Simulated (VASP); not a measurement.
Cu3SeCl, 5 atoms in the cell. Symmetry: Pm-3m, No. 221, cubic system. The conventional cell has a = 4.865 Å, b = 4.865 Å, c = 4.865 Å, α = 90.00°, β = 90.00°, γ = 90.00°. Within 4.5 Å of Se (site symmetry m-3m) lie 12 Cu at 3.44 Å and 8 Cl at 4.21 Å. Cl (site symmetry m-3m) has 6 Cu at 2.43 Å within 3.2 Å. Cu (site symmetry 4/mmm) has 2 Cl at 2.43 Å within 3.2 Å. 

```yaml
Program: VASP 6.6.1
Task: single point
Functional: PBE
Dispersion: D3(BJ)
Potentials_or_basis: VASP PAW PBE potentials, release 64 (Se, Cl, Cu)
Cutoff: 600 eV
k_mesh: 4 × 4 × 4
Occupations: gaussian, width 0.05 eV
Spin: no spin polarisation
Dipole_correction: no
Further_INCAR_settings: ALGO = Normal; EDIFF = 1e-06; NBANDS = 31
```

Potentials or basis: VASP PAW PBE potentials, release 64 (Se, Cl, Cu).

Command:

```sh
$ cat potpaw_PBE.64/Se/POTCAR potpaw_PBE.64/Cl/POTCAR potpaw_PBE.64/Cu/POTCAR > POTCAR
$ mpirun -np 1 vasp_std > vasp.out
```

Hardware: 1 thread of Intel Xeon 8481C, with other jobs on the host.

How long does it take, and how much memory?

It took 46 s on 1 thread of Intel Xeon 8481C, on a shared host, peak memory 0.27 GiB. Counts: scf iterations 14, k points 10.
